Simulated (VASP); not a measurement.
Here is a VASP 6.6.1 calculation.

Contents of POSCAR:

```
Al2O3
1.0
    1.5022465996      0.8673224787      5.7721158672
   -1.5022465996      0.8673224787      5.7721158672
    0.0000000000     -1.7346449574      5.7721158672
Al O
2 3
Direct
    0.8070009497      0.8070009497      0.8070009497
    0.3067292884      0.3067292884      0.3067292884
    0.9718879351      0.9718879351      0.9718879351
    0.4178635329      0.4178635329      0.4178635329
    0.1935182938      0.1935182938      0.1935182938
```

File INCAR.step1:

```
  PREC = Accurate
  ENCUT = 660
  ISMEAR = 0
  SIGMA = 0.01
  LREAL = F
  LASPH = T
  NELM = 120
  NBANDS = 20
  GGA = PE
  ALGO = Normal
  EDIFF = 1E-5
  LWAVE = T
  LCHARG = F
  GGA_COMPAT = F
```

File INCAR.step2:

```
  PREC = Accurate
  ENCUT = 660
  EDIFF = 1E-6
  ISMEAR = 0
  SIGMA = 0.01
  LREAL = F
  LASPH = T
  NELM = 120
  ALGO = Normal
  ISIF = 2
  LWAVE = F
  LCHARG = T
  METAGGA = R2SCAN
  LMIXTAU = T
  LELF = T
  LVHAR = T
  NBANDS = 20
  ISTART = 1
  GGA_COMPAT = F
```

KPOINTS

```
Automatic mesh
0
Gamma
  6 6 6
```

Potentials or basis: VASP PAW PBE potentials, release 64 (Al, O).

Launch:

```sh
$ cat potpaw_PBE.64/Al/POTCAR potpaw_PBE.64/O/POTCAR > POTCAR
$ cp INCAR.step1 INCAR
$ mpirun -np 1 vasp_std > vasp.out
$ cp INCAR.step2 INCAR
$ mpirun -np 1 vasp_std > vasp.out
```

**Question.** Predict the largest force.

**Answer.** 0.017 eV/Å.

**Question.** Predict the band gap on the k mesh.

**Answer.** 5.07 eV, direct.

**Question.** Predict the pressure.

**Answer.** -0.7 GPa.

Stress tensor (GPa, compression positive):
```
-0.80  0.00  0.00
 0.00 -0.80  0.00
 0.00  0.00 -0.35
```

Caveat: the PAW data sets were made with another functional, which shifts forces and pressure a little. r2SCAN opens gaps a little over a GGA but as a rule still falls short of measured ones.

Cost: the r2SCAN single point behind this (5 atoms in its input) took 9.9 min on one MPI rank of Intel Xeon 6975P-C. The host was shared with other jobs, which can slow a run.
